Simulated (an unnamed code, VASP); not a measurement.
# Two plane-wave programs on V

```
CELL_PARAMETERS angstrom
2.61979 0.00000 0.00000
-1.30990 2.26881 0.00000
0.00000 0.00000 11.65501
ATOMIC_POSITIONS crystal
V 0.00000 0.00000 0.00024
V 0.33333 0.66667 0.20000
V 0.66667 0.33333 0.39976
V 0.00000 0.00000 0.59983
V 0.66667 0.33333 0.80017
```

Alike in both runs: task single point; functional PBE; k mesh 30 × 30 × 8; occupations gaussian, width 0.1 eV; no spin polarisation.

|  | VASP | unnamed code |
| --- | --- | --- |
| version | VASP 6.6.1 | unnamed code |
| potentials or method | VASP PAW PBE potentials, release 64 (V_sv) | scalar-relativistic, plane waves, PAW |
| plane-wave cutoff (eV) | 520 | 420 |
| valence electrons in the cell | 65 | 65 |

```csv
,VASP,unnamed code,unnamed code less VASP
gap on the k mesh at the Fermi level (eV),none,none,-
pressure (GPa),0.2,0.0,-0.19
```

A gap of «none» marks a metal or a gap that the smearing closes.

Time and hardware:

- unnamed code: 43 s of wall time on 2 threads of an Arm Neoverse V1, started by `dft run input.yaml --threads 2 --pin off --max-ram 4096MiB --backend cpu --events-out ev --progress --plain --runs-dir out`.

Each run was timed once on a shared host, so it is rough. A run may also have computed things that aren't shown. The unnamed code was a development build.
